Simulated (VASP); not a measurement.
Here is a VASP 6.6.1 calculation.

File INCAR:

```
SYSTEM = PbSe
  PREC = Accurate
  ENCUT = 500
  EDIFF = 1E-6
  ISMEAR = 1
  SIGMA = 0.00653
  LREAL = .FALSE.
  LASPH = .TRUE.
  NELM = 120
  ALGO = Normal
  ISIF = 2
  LWAVE = .FALSE.
  LCHARG = .FALSE.
  GGA = PE
  NBANDS = 17
  GGA_COMPAT = .FALSE.
```

File KPOINTS:

```
regular mesh
0
G
  6 6 6
  0 0 0
```

POSCAR

```
PbSe
1.0
    0.0000000000      2.9709913201      2.9709913201
    2.9709913201      0.0000000000      2.9709913201
    2.9709913201      2.9709913201      0.0000000000
Pb Se
1 1
Direct
    0.0000000000      0.0000000000      0.0000000000
    0.5000000000      0.5000000000      0.5000000000
```

Potentials or basis: VASP PAW PBE potentials, release 64 (Pb_d, Se).

Command:

```bash
$ cat potpaw_PBE.64/Pb_d/POTCAR potpaw_PBE.64/Se/POTCAR > POTCAR
$ mpirun -np 1 vasp_std > vasp.out
```

Task: Estimate the band gap on the k mesh.

Result: 0.04 eV.

Task: What does it give for the pressure?

Result: 8.0 GPa.

Caveat: the cell stands under pressure; spin-orbit coupling is left out, which moves the levels of the heavy elements. A k mesh can miss the band edges.

Timing: the PBE single point behind this (2 atoms in its input) took 17 s (wall time) on one MPI rank of Intel Xeon 8481C. The host was shared, so the time is rough.
